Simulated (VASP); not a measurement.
Set up this calculation in VASP 6.6.1, as the native input.

```
Task                   : relaxation of cell and atoms
Functional             : PBEsol
Potentials or basis    : VASP PAW PBE potentials, release 64 (Bi_d)
Cutoff                 : 500 eV
k mesh                 : 7 × 7 × 9
Occupations            : fermi-dirac, width 0.08 eV
Spin                   : no spin polarisation
Target pressure        : 9.5 GPa
Dipole correction      : no
Further INCAR settings : ALGO = Normal; EDIFF = 1e-07; IBRION = 2; EDIFFG = -0.005; NSW = 32; ISIF = 3
```

The structure of Bi lies in POSCAR:

```
Bi
1.0
    5.3869631399      0.0000000000      0.0000000000
   -2.6934815700      4.6652469284      0.0000000000
    0.0000000000      0.0000000000      3.2066518776
Bi
3
Direct
    0.0000000000      0.0000000000      0.0000000000
    0.3333333333      0.6666666667      0.5000000000
    0.6666666667      0.3333333333      0.5000000000
```

This isn't the form of Bi at room conditions, which is rhombohedral.

The input as run:

INCAR

```
  PREC = Accurate
  ENCUT = 500
  EDIFF = 1E-7
  ISMEAR = -1
  SIGMA = 0.08
  LREAL = False
  LASPH = True
  NELM = 120
  ALGO = Normal
  ISIF = 3
  LWAVE = False
  LCHARG = False
  GGA = PS
  IBRION = 2
  NSW = 32
  EDIFFG = -0.005
  PSTRESS = 95.0
  GGA_COMPAT = False
  NELMIN = 4
```

KPOINTS

```
regular mesh
0
Gamma
  7 7 9
```

Potentials or basis: VASP PAW PBE potentials, release 64 (Bi_d).

Run with:

```bash
$ cat potpaw_PBE.64/Bi_d/POTCAR > POTCAR
$ mpirun -np 1 vasp_std > vasp.out
```

It gave:

```
Relaxed volume                                             : 26.85 Å³/atom
Relaxed cell                                               : a = 5.386 Å, b = 5.386 Å, c = 3.206 Å, α = 90.00°, β = 90.00°, γ = 120.00°
Space group after relaxing (to 0.1 Å)                      : P6/mmm (No. 191)
Energy change on relaxing (the run minimises the enthalpy) : +0.9 meV/atom
Ionic steps                                                : 3
Pressure after relaxing                                    : 9.5 GPa
Band gap on the k mesh                                     : zero (an odd number of electrons rules out a gap without spin polarisation)
```

Caveat: the cell is relaxed towards a set pressure, so the run minimises the enthalpy, not the energy; the PAW data sets were made with another functional, which shifts forces and pressure a little; spin-orbit coupling is left out, which moves the levels of the heavy elements.

It took 3.5 min on 1 thread of Intel Xeon 8259CL, on a shared host, peak memory 0.22 GiB.
